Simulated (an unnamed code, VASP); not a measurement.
# Two plane-wave programs on YbOs3

```
Yb Os
1.0
     3.96290    0.00000    0.00000
     0.00000    3.96290    0.00000
     0.00000    0.00000    3.96290
Yb Os
1 3
Direct
  0.00000 0.00000 0.00000
  0.00000 0.50000 0.50000
  0.50000 0.50000 0.00000
  0.50000 0.00000 0.50000
```

Alike in both runs: task single point; functional PBEsol; k mesh 8 × 8 × 8; occupations gaussian, width 0.025 eV; no spin polarisation; Hubbard terms Yb f U = 6.0 eV.

```csv
,VASP,unnamed code
version,VASP 6.6.1,unnamed code
potentials or method,"VASP PAW PBE potentials, release 64 (Yb, Os)","scalar-relativistic, plane waves, PAW"
plane-wave cutoff (eV),520,420
valence electrons in the cell,48,72
```

|  | VASP | unnamed code | unnamed code less VASP |
| --- | --- | --- | --- |
| gap on the k mesh at the Fermi level (eV) | none | none | - |
| pressure (GPa) | -0.4 | 2.1 | +2.48 |

VASP's potentials were made for PBE, not for PBEsol. The programs project onto different local orbitals, so the same U acts differently, and such runs can settle in different states. A gap of «none» marks a metal or a gap that the smearing closes. VASP's potentials hold 48 valence electrons a cell and the unnamed code's 72, so a difference there can come from the potentials and not from the codes. The unnamed code's warnings: filled band counts differ across k points.

Neither program's run includes spin-orbit coupling.

Time and hardware:

- unnamed code: 7.1 s of wall time on 4 threads (processor not recorded), started by `dft run input.yaml --threads 4 --pin off --max-ram 4096MiB --backend cpu --events-out ev --progress --plain --runs-dir out`.

Each time is that of a single run on a shared host, so it is rough. A run may also have computed things that aren't shown. The unnamed code was a development build.
